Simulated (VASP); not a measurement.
**ReP: single point with r2SCAN**

ReP:

```
Re P
1.0
     0.00000    2.44585    2.44585
     2.44585    0.00000    2.44585
     2.44585    2.44585    0.00000
Re P
1 1
Direct
  0.50000 0.50000 0.50000
  0.00000 0.00000 0.00000
```

```yaml
Program: VASP 6.6.1
Task: single point
Functional: r2SCAN
Potentials_or_basis: VASP PAW PBE potentials, release 64 (Re, P)
Cutoff: 520 eV
k_mesh: 12 × 12 × 12
Occupations: gaussian, width 0.05 eV
Spin: no spin polarisation
Dipole_correction: no
Further_INCAR_settings: ALGO = Normal; EDIFF = 1e-06; NBANDS = 13
```

| Property | Result |
| --- | --- |
| Pressure | 1.1 GPa |
| Band gap on the k mesh | zero (bands 6 and 7 overlap by 0.80 eV) |

Levels at points of the mesh, in eV from the Fermi level:
```tsv
k point	band 4	band 5	band 6	band 7	band 8	band 9
(0.00, 0.00, 0.00)	-3.04	-2.62	-2.62	-0.38	-0.38	-0.38
(0.50, 0.00, 0.00)	-6.00	-0.24	-0.24	0.68	3.76	6.55
(0.50, 0.50, 0.00)	-2.75	-2.75	-1.43	0.55	0.55	0.62
```

It took 54 s on 1 thread of Intel(R) Xeon(R) 6975P-C (Granite Rapids), with other jobs on the host, peak memory 0.19 GiB.

Caveat: the PAW data sets were made with another functional, which shifts forces and pressure a little; spin-orbit coupling is left out, which moves the levels of the heavy elements.
